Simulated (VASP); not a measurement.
# OsBrCl in VASP: further runs

Aim: see how the results for OsBrCl move with the level of theory and the settings. Levels: LDA, PBEsol, PBE, r2SCAN. Tasks: single point.

All numbers are computed with VASP 6.6.1; they aren't measurements. Logs are shortened: lines on timing, memory, paths and dates and some standing lists are left out, and cuts for length are marked.

**1. The cell of the first run**

The cell holds a slab with vacuum, 3 atoms: a = 3.478 Å, b = 3.478 Å, c = 30.361 Å, α = 90.00°, β = 90.00°, γ = 120.00°.

**2. Single point, LDA**

INCAR reads:

```
SYSTEM = OsBrCl
PREC = Accurate
ENCUT = 520
EDIFF = 1E-6
ISMEAR = -1
SIGMA = 0.02
LREAL = .False.
LASPH = .True.
NELM = 80
ALGO = Normal
ISIF = 2
LWAVE = .False.
LCHARG = .False.
LDIPOL = .True.
IDIPOL = 3
DIPOL = 0.5 0.5 0.296
NBANDS = 18
```

KPOINTS reads:

```
Automatic mesh
0
Gamma
  12 12 1
  0 0 0
```

POSCAR reads:

```
OsBrCl
1.0
    3.4783140422      0.0000000000      0.0000000000
   -1.7391570211      3.0123083229      0.0000000000
    0.0000000000      0.0000000000     30.3612913624
Os Cl Br
1 1 1
Direct
    0.3333333333      0.6666666667      0.2899351255
    0.6666666667      0.3333333333      0.3496224229
    0.6666666667      0.3333333333      0.2497326889
```

Potentials or basis: VASP PAW LDA potentials, release 64 (Os, Cl, Br).

The run is started by

```console
> cat potpaw_LDA.64/Os/POTCAR potpaw_LDA.64/Cl/POTCAR potpaw_LDA.64/Br/POTCAR > POTCAR
> mpirun -np 1 vasp_std > vasp.out
```

OUTCAR:

```text
SYSTEM = OsBrCl
   PREC = Accurate
   ENCUT = 520
   EDIFF = 1E-6
   ISMEAR = -1
   LREAL = .False.
   LASPH = .True.
   NELM = 80
   ISIF = 2

 ion  position               nearest neighbor table
   1  0.333  0.667  0.290-   3 2.35   3 2.35   3 2.35   2 2.70   2 2.70   2 2.70
   2  0.667  0.333  0.350-   1 2.70   1 2.70   1 2.70
   3  0.667  0.333  0.250-   1 2.35   1 2.35   1 2.35

  LATTYP: Found a hexagonal cell.
 ALAT       =     3.4783140422
 C/A-ratio  =     8.7287378293

  Lattice vectors:

 A1 = (   3.4783140422,   0.0000000000,   0.0000000000)
 A2 = (  -1.7391570211,   3.0123083229,   0.0000000000)
 A3 = (   0.0000000000,   0.0000000000,  30.3612913624)

Analysis of symmetry for initial positions (statically):
=====================================================================
 Subroutine PRICEL returns:
 Original cell was already a primitive cell.

 Routine SETGRP: Setting up the symmetry group for a
 hexagonal supercell.

 Subroutine GETGRP returns: Found  6 space group operations
 (whereof  6 operations were pure point group operations)
 out of a pool of 24 trial point group operations.

The static configuration has the point symmetry C_3v.

Analysis of symmetry for dynamics (positions and initial velocities):
=====================================================================
 Subroutine PRICEL returns:
 Original cell was already a primitive cell.

 Routine SETGRP: Setting up the symmetry group for a
 hexagonal supercell.

 Subroutine GETGRP returns: Found  6 space group operations
 (whereof  6 operations were pure point group operations)
 out of a pool of 24 trial point group operations.

The dynamic configuration has the point symmetry C_3v.

 Subroutine INISYM returns: Found  6 space group operations
 (whereof  6 operations are pure point group operations),
 and found     1 'primitive' translations

----------------------------------------------------------------------------------------

                                     Primitive cell

  volume of cell :     318.1182

  direct lattice vectors                    reciprocal lattice vectors
     3.478314042  0.000000000  0.000000000     0.287495605  0.165985665  0.000000000
    -1.739157021  3.012308323  0.000000000     0.000000000  0.331971330  0.000000000
     0.000000000  0.000000000 30.361291362     0.000000000  0.000000000  0.032936675

  length of vectors
     3.478314042  3.478314042 30.361291362     0.331971330  0.331971330  0.032936675

  position of ions in fractional coordinates (direct lattice)
     0.333333333  0.666666667  0.289935126
[... 82 lines left out ...]
   POTIM  = 0.5000    time-step for ionic-motion
   TEBEG  =    0.0;   TEEND  =   0.0 temperature during run
   PSTRESS=    0.0 pullay stress
   NELECT =      22.0000    total number of electrons
   NUPDOWN=      -1.0000    fix difference up-down
   EMIN   =  10.00;   EMAX   =-10.00  energy-range for DOS
   EFERMI =   0.00;   METHOD = LEGACY
   ISMEAR =    -1;   SIGMA  =   0.02  broadening in eV -4-tet -1-fermi 0-gaus
   EFERMI_NEDOS =   21; number of points for ismear=-14 and -15
   IALGO  =     38    algorithm
   IMIX   =      4    mixing-type and parameters
     AMIX     =   0.40;   BMIX     =  1.00
     AMIX_MAG =   1.60;   BMIX_MAG =  1.00
  volume/ion in A,a.u.               =     106.04       715.59
  Fermi-wavevector in a.u.,A,eV,Ry     =   0.671975  1.269848  6.143710  0.451550
  Thomas-Fermi vector in A             =   1.747955
   LORBIT       =      0    0 simple, 1 ext, 2 COOP (PROOUT), +10 PAW based schemes
   GGA     = CA    functional components
   LHFCALC =     F    Hartree Fock is set to
   AEXX    =    0.0000 exact exchange contribution
   IVDW    =     0    specifies the selected vdW correction
   LEPSILON=     F    determine dielectric tensor
   LRPA    =     F    only Hartree local field effects (RPA)
 non-spin polarized calculation
  energy-cutoff  :      520.00
  volume of cell :      318.12
 maximum number of plane-waves:      8657
 NGX is ok and might be reduce to    28
   NGX = 13   NGY = 13   NGZ =113

 dipolmoment           0.000000      0.000000     -0.000002 electrons x Angstroem

 number of electron      21.9999999 magnetization

 dipolmoment           0.000000      0.000000      0.159942 electrons x Angstroem

 Free energy of the ion-electron system (eV)
  ---------------------------------------------------
  ext. energy  EPLUGINS =         0.00000000
  ---------------------------------------------------
  free energy    TOTEN  =       -14.68632634 eV

  energy without entropy =      -14.68632035  energy(sigma->0) =      -14.68632334

 E-fermi :  -2.4694     XC(G=0):  -2.4281

 val. band max:       -2.6180407569   @ k =   0.3333   0.3333   0.0000
 cond. band min:      -2.3129257992   @ k =   0.5000  -0.0000   0.0000
 fundamental gap:      0.3051149577
 Fermi energy:        -2.4693830019

 k-point     1 :       0.0000    0.0000    0.0000
  band No.  band energies     occupation
      1     -21.6005      2.00000
      2     -18.4283      2.00000
      3     -10.7128      2.00000
      4      -9.1949      2.00000
      5      -9.1949      2.00000
      6      -6.5149      2.00000
[... 376 lines left out ...]
      5      -9.2546      2.00000
      6      -7.6926      2.00000
[... 10 lines left out ...]
     17       4.8429      0.00000
     18       5.4696      0.00000

------------------------ aborting loop because EDIFF is reached ----------------------------------------

 vacuum level on the upper side and lower side of the slab       (xc-potential included)         1.351        -1.365

  FORCE on cell =-STRESS in cart. coord.  units (eV):
  Direction    XX          YY          ZZ          XY          YZ          ZX
  --------------------------------------------------------------------------------------
  -------------------------------------------------------------------------------------
  Total        0.2688870      0.2688870      0.1878260      0.0000000      0.0000000      0.0000000
  in kB        1.3542285      1.3542285      0.9459711      0.0000000      0.0000000      0.0000000
  external PRESSURE =       1.2181427 kB  Pullay stress =       0.0000000 kB

 VOLUME and BASIS-vectors are now :
 -----------------------------------------------------------------------------
  energy-cutoff  :      520.00
  volume of cell :      318.12
      direct lattice vectors                 reciprocal lattice vectors
     3.478314042  0.000000000  0.000000000     0.287495605  0.165985665  0.000000000
    -1.739157021  3.012308323  0.000000000     0.000000000  0.331971330  0.000000000
     0.000000000  0.000000000 30.361291362     0.000000000  0.000000000  0.032936675

 POSITION                                       TOTAL-FORCE (eV/Angst)
 -----------------------------------------------------------------------------------
     -0.00000      2.00821      8.80280         0.000000     -0.000000      0.097982
      1.73916      1.00410     10.61499        -0.000000      0.000000      0.030436
      1.73916      1.00410      7.58221         0.000000     -0.000000     -0.128418
 -----------------------------------------------------------------------------------
    total drift:                               -0.000000      0.000000      0.000067

  FREE ENERGIE OF THE ION-ELECTRON SYSTEM (eV)
  ---------------------------------------------------
  free  energy   TOTEN  =       -14.6863263363 eV

  energy  without entropy=      -14.6863203506  energy(sigma->0) =      -14.68632334

 vacuum level on the upper side and lower side of the slab         3.298         0.538
```

OSZICAR:

```text
N       E                     dE             d eps       ncg     rms          rms(c)
DAV:   1     0.191309795571E+03    0.19131E+03   -0.69969E+03   684   0.866E+02
DAV:   2     0.144290618484E+02   -0.17688E+03   -0.16535E+03  1092   0.179E+02
DAV:   3    -0.147311015451E+02   -0.29160E+02   -0.28794E+02   908   0.866E+01
[... 14 lines left out ...]
DAV:  18    -0.146863092239E+02   -0.20697E-04   -0.10494E-06   642   0.331E-03    0.121E-03
DAV:  19    -0.146863184676E+02   -0.92438E-05   -0.34586E-07   646   0.186E-03    0.833E-04
DAV:  20    -0.146863232386E+02   -0.47710E-05   -0.12441E-07   646   0.158E-03    0.300E-04
DAV:  21    -0.146863255398E+02   -0.23012E-05   -0.31376E-08   636   0.832E-04    0.593E-04
DAV:  22    -0.146863263363E+02   -0.79649E-06   -0.58226E-09   680   0.344E-04
   1 F= -.14686326E+02 E0= -.14686323E+02  d E =-.598568E-05
```

Run time: 5.5 min. Hardware: 1 thread of AMD EPYC 7R43 (Zen 3), shared host; peak memory 0.4 GiB.

What came out:

```yaml
Free_energy: -14.6863 eV
Largest_force: 0.128 eV/Å
Band_gap_on_the_k_mesh: 0.31 eV (least direct gap 0.82 eV)
```

Forces on the atoms (eV/Å):
```
Os   0.000  0.000  0.098
Cl   0.000  0.000  0.030
Br   0.000  0.000 -0.128
```

Caveat: spin-orbit coupling is left out, which moves the levels of the heavy elements.

**3. Single point, PBEsol**

This run uses another cell than the first one.

INCAR reads:

```
SYSTEM = OsBrCl
PREC = Accurate ; ENCUT = 520
EDIFF = 1E-6 ; ISMEAR = -1
SIGMA = 0.02 ; LREAL = .FALSE.
LASPH = .TRUE. ; NELM = 80
ALGO = Normal ; ISIF = 2
LWAVE = .FALSE. ; LCHARG = .FALSE.
LDIPOL = .TRUE. ; IDIPOL = 3
DIPOL = 0.5 0.5 0.296 ; GGA = PS
NBANDS = 18
```

KPOINTS reads:

```
regular mesh
0
G
  12 12 1
  0 0 0
```

POSCAR reads:

```
OsBrCl
1.0
    3.5060071787      0.0000000000      0.0000000000
   -1.7530035894      3.0362912826      0.0000000000
    0.0000000000      0.0000000000     30.3612913624
Os Cl Br
1 1 1
Direct
    0.3333333333      0.6666666667      0.2897948875
    0.6666666667      0.3333333333      0.3500323641
    0.6666666667      0.3333333333      0.2494629857
```

Potentials or basis: VASP PAW PBE potentials, release 64 (Os, Cl, Br).

The run is started by

```console
> cat potpaw_PBE.64/Os/POTCAR potpaw_PBE.64/Cl/POTCAR potpaw_PBE.64/Br/POTCAR > POTCAR
> mpirun -np 1 vasp_std > vasp.out
```

Run time: 5.1 min. Hardware: 1 thread of AMD EPYC 7R43 (Zen 3), shared host; peak memory 0.46 GiB.

Results (log left out):

```
Free energy            : -13.7345 eV
Largest force          : 0.110 eV/Å
Band gap on the k mesh : 0.32 eV (least direct gap 0.82 eV)
```

Forces in eV/Å, atoms in the order of the input:
```
Os   0.000  0.000  0.092
Cl   0.000  0.000  0.018
Br   0.000  0.000 -0.110
```

Levels at points of the mesh, in eV from the valence-band top:
```
           k point  band 9  band 10  band 11  band 12  band 13  band 14
(0.00, 0.00, 0.00)   -1.23    -0.89    -0.89     0.83     0.83     1.36
(0.50, 0.00, 0.00)   -2.37    -0.62    -0.61     0.32     1.10     2.90
```

Caveat: the PAW data sets were made with another functional, which shifts forces and pressure a little; spin-orbit coupling is left out, which moves the levels of the heavy elements.

**4. Single point, PBE**

This run uses another cell than the first one.

INCAR reads:

```
SYSTEM = OsBrCl
  PREC = Accurate
  ENCUT = 520
  EDIFF = 1E-6
  ISMEAR = -1
  SIGMA = 0.02
  LREAL = .False.
  LASPH = .True.
  NELM = 60
  ALGO = Normal
  ISIF = 2
  LWAVE = .False.
  LCHARG = .False.
  LDIPOL = .True.
  IDIPOL = 3
  DIPOL = 0.5 0.5 0.296
  GGA = PE
  NBANDS = 18
```

KPOINTS reads:

```
Automatic mesh
0
Gamma
  12 12 1
  0 0 0
```

POSCAR reads:

```
OsBrCl
1.0
    3.5611439399      0.0000000000      0.0000000000
   -1.7805719700      3.0840411185      0.0000000000
    0.0000000000      0.0000000000     30.3612913624
Os Cl Br
1 1 1
Direct
    0.3333333333      0.6666666667      0.2895944245
    0.6666666667      0.3333333333      0.3507390944
    0.6666666667      0.3333333333      0.2489567184
```

Potentials or basis: VASP PAW PBE potentials, release 64 (Os, Cl, Br).

The run is started by

```console
> cat potpaw_PBE.64/Os/POTCAR potpaw_PBE.64/Cl/POTCAR potpaw_PBE.64/Br/POTCAR > POTCAR
> mpirun -np 1 vasp_std > vasp.out
```

OUTCAR:

```text
SYSTEM = OsBrCl
   PREC = Accurate
   ENCUT = 520
   EDIFF = 1E-6
   ISMEAR = -1
   LREAL = .False.
   LASPH = .True.
   NELM = 60
   ISIF = 2
   GGA = PE

 ion  position               nearest neighbor table
   1  0.333  0.667  0.290-   3 2.40   3 2.40   3 2.40   2 2.77   2 2.77   2 2.77
   2  0.667  0.333  0.351-   1 2.77   1 2.77   1 2.77
   3  0.667  0.333  0.249-   1 2.40   1 2.40   1 2.40

  LATTYP: Found a hexagonal cell.
 ALAT       =     3.5611439399
 C/A-ratio  =     8.5257130503

  Lattice vectors:

 A1 = (   3.5611439399,   0.0000000000,   0.0000000000)
[... 589 lines left out ...]
  --------------------------------------------------------------------------------------
  -------------------------------------------------------------------------------------
  Total        0.1488337      0.1488337      0.0723935     -0.0000000      0.0000000     -0.0000000
  in kB        0.7151251      0.7151251      0.3478407     -0.0000000      0.0000000     -0.0000000
  external PRESSURE =       0.5926970 kB  Pullay stress =       0.0000000 kB

 VOLUME and BASIS-vectors are now :
 -----------------------------------------------------------------------------
  energy-cutoff  :      520.00
  volume of cell :      333.45
      direct lattice vectors                 reciprocal lattice vectors
     3.561143940  0.000000000  0.000000000     0.280808644  0.162124946  0.000000000
    -1.780571970  3.084041119  0.000000000     0.000000000  0.324249892  0.000000000
     0.000000000  0.000000000 30.361291362     0.000000000  0.000000000  0.032936675

 POSITION                                       TOTAL-FORCE (eV/Angst)
 -----------------------------------------------------------------------------------
     -0.00000      2.05603      8.79246        -0.000000     -0.000000      0.062342
      1.78057      1.02801     10.64889        -0.000000      0.000000      0.003918
      1.78057      1.02801      7.55865         0.000000     -0.000000     -0.066260
 -----------------------------------------------------------------------------------
    total drift:                               -0.000000      0.000000      0.000021

  FREE ENERGIE OF THE ION-ELECTRON SYSTEM (eV)
  ---------------------------------------------------
  free  energy   TOTEN  =       -12.3948525931 eV

  energy  without entropy=      -12.3948499515  energy(sigma->0) =      -12.39485127

 vacuum level on the upper side and lower side of the slab         3.226         0.387
```

OSZICAR:

```text
N       E                     dE             d eps       ncg     rms          rms(c)
DAV:   1     0.187493261920E+03    0.18749E+03   -0.69344E+03   684   0.861E+02
DAV:   2     0.158518519184E+02   -0.17164E+03   -0.16289E+03  1152   0.178E+02
DAV:   3    -0.124654755263E+02   -0.28317E+02   -0.28005E+02   902   0.845E+01
[... 15 lines left out ...]
DAV:  19    -0.123948432361E+02   -0.72037E-05   -0.44762E-07   642   0.267E-03    0.816E-04
DAV:  20    -0.123948478823E+02   -0.46462E-05   -0.98083E-08   620   0.156E-03    0.484E-04
DAV:  21    -0.123948507077E+02   -0.28254E-05   -0.49841E-08   642   0.924E-04    0.554E-04
DAV:  22    -0.123948517601E+02   -0.10524E-05   -0.10047E-08   650   0.464E-04    0.429E-04
DAV:  23    -0.123948525931E+02   -0.83308E-06   -0.76517E-09   616   0.365E-04
   1 F= -.12394853E+02 E0= -.12394851E+02  d E =-.264166E-05
```

It took 3.9 min on 1 thread of AMD EPYC 7R43 (Zen 3), shared host; peak memory 0.48 GiB.

What came out:

* Free energy: -12.3949 eV
* Largest force: 0.066 eV/Å
* Band gap on the k mesh: 0.34 eV (least direct gap 0.79 eV)

Forces on the atoms (eV/Å):
```
Os   0.000  0.000  0.062
Cl   0.000  0.000  0.004
Br   0.000  0.000 -0.066
```

Caveat: spin-orbit coupling is left out, which moves the levels of the heavy elements.

**5. Single point, r2SCAN**

This run uses another cell than the first one.

POSCAR reads:

```
OsBrCl
1.0
    3.5406919790      0.0000000000      0.0000000000
   -1.7703459895      3.0663292007      0.0000000000
    0.0000000000      0.0000000000     30.3612913624
Os Cl Br
1 1 1
Direct
    0.3333333333      0.6666666667      0.2897904399
    0.6666666667      0.3333333333      0.3504258584
    0.6666666667      0.3333333333      0.2490739391
```

INCAR.step1 reads:

```
SYSTEM = OsBrCl
ALGO = Normal
DIPOL = 0.5 0.5 0.296
EDIFF = 1E-4
ENCUT = 520
GGA = PE
IDIPOL = 3
ISMEAR = -1
LASPH = .TRUE.
LCHARG = .FALSE.
LDIPOL = .TRUE.
LREAL = .FALSE.
LWAVE = .TRUE.
NBANDS = 18
NELM = 80
PREC = Accurate
SIGMA = 0.02
```

INCAR.step2 reads:

```
SYSTEM = OsBrCl
ALGO = Normal
DIPOL = 0.5 0.5 0.296
EDIFF = 1E-7
ENCUT = 520
IDIPOL = 3
ISIF = 2
ISMEAR = -1
ISTART = 1
LASPH = .TRUE.
LCHARG = .FALSE.
LDIPOL = .TRUE.
LMIXTAU = .TRUE.
LREAL = .FALSE.
LWAVE = .FALSE.
METAGGA = R2SCAN
NBANDS = 18
NELM = 80
PREC = Accurate
SIGMA = 0.02
```

KPOINTS reads:

```
k-points
0
G
  12 12 1
  0 0 0
```

The run is started by

```console
> cat potpaw_PBE.64/Os/POTCAR potpaw_PBE.64/Cl/POTCAR potpaw_PBE.64/Br/POTCAR > POTCAR
> cp INCAR.step1 INCAR
> mpirun -np 1 vasp_std > vasp.out
> cp INCAR.step2 INCAR
> mpirun -np 1 vasp_std > vasp.out
```

Run time: 30 min. Hardware: 1 thread of AMD EPYC 7R43 (Zen 3), shared host; peak memory 0.49 GiB.

It converged, with:

```
Free energy            : -70.2427 eV
Largest force          : 0.103 eV/Å
Band gap on the k mesh : 0.61 eV (least direct gap 1.09 eV)
```

Forces on the atoms (eV/Å):
```
Os   0.000  0.000  0.093
Cl   0.000  0.000  0.010
Br   0.000  0.000 -0.103
```

Levels at points of the mesh, in eV from the valence-band top:
| k point | band 9 | band 10 | band 11 | band 12 | band 13 | band 14 |
| --- | --- | --- | --- | --- | --- | --- |
| (0.00, 0.00, 0.00) | -1.23 | -0.86 | -0.86 | 1.04 | 1.04 | 1.88 |
| (0.50, 0.00, 0.00) | -2.27 | -0.65 | -0.60 | 0.61 | 1.34 | 3.38 |

Caveat: the PAW data sets were made with another functional, which shifts forces and pressure a little; spin-orbit coupling is left out, which moves the levels of the heavy elements.

**6. Summary**

```tsv
level	potentials or basis	cell	gap on the mesh (eV)	largest force (eV/Å)
LDA	VASP PAW LDA potentials, release 64 (Os, Cl, Br)	a = 3.478, b = 3.478, c = 30.361 Å, angles 90.0, 90.0, 120.0°, 3 atoms, atomic positions A	0.31	0.13
PBEsol	VASP PAW PBE potentials, release 64 (Os, Cl, Br)	a = 3.506, b = 3.506, c = 30.361 Å, angles 90.0, 90.0, 120.0°, 3 atoms, atomic positions B	0.32	0.11
PBE	VASP PAW PBE potentials, release 64 (Os, Cl, Br)	a = 3.561, b = 3.561, c = 30.361 Å, angles 90.0, 90.0, 120.0°, 3 atoms, atomic positions C	0.34	0.07
r2SCAN	VASP PAW PBE potentials, release 64 (Os, Cl, Br)	a = 3.541, b = 3.541, c = 30.361 Å, angles 90.0, 90.0, 120.0°, 3 atoms, atomic positions D	0.61	0.10
```

Alike in all rows: task single point; no spin polarisation; k mesh 12 × 12 × 1; cutoff (eV) 520; smearing fermi-dirac 0.02 eV.

Caveats: spin-orbit coupling is left out, which moves the levels of the heavy elements; the PAW data sets were made with another functional, which shifts forces and pressure a little (at least some runs).

Absolute energies hang on the potentials; compare differences alone.
